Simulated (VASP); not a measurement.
Runs of VASP 6.6.1 on TiC. The structure is that of space group Fm-3m (No. 225), or close to it. The cells are those of the table. 

```csv
cell,gap on the mesh (eV),pressure (GPa)
"a = 3.026 Å, angles 60.0°, 2 atoms",none,-3.0
"a = 3.054 Å, angles 60.0°, 2 atoms",none,(a)
"a = 3.107 Å, angles 60.0°, 2 atoms",none,-21.1
"a = 2.998 Å, angles 60.0°, 2 atoms",none,5.0
"a = 2.970 Å, angles 60.0°, 2 atoms",none,(b)
"a = 3.133 Å, angles 60.0°, 2 atoms",none,-25.7
"a = 3.081 Å, angles 60.0°, 2 atoms",none,-15.8
```

Alike in all rows: task single point; level LDA; potentials or basis VASP PAW LDA potentials, release 64 (Ti_sv, C); no spin polarisation; k mesh 9 × 9 × 9; cutoff (eV) 600; smearing fermi-dirac 0.2 eV.

Task: Fill in the values left out.

Result: (a) -9.8; (b) 14.0.

Caveats: the cell stands under tension (at least some runs); the cell stands under pressure (at least some runs).

A gap of «none» marks levels without a gap at the run's occupations.

Time and hardware: 7 timed runs behind this (LDA single point; inputs of 2 atoms) needed 6.4 to 22 s of wall time each (median 9.8 s), on one MPI rank of Intel Xeon 8481C. Launch command: `mpirun -np 1 vasp_std > vasp.out`. The hosts were shared, so the times are rough.
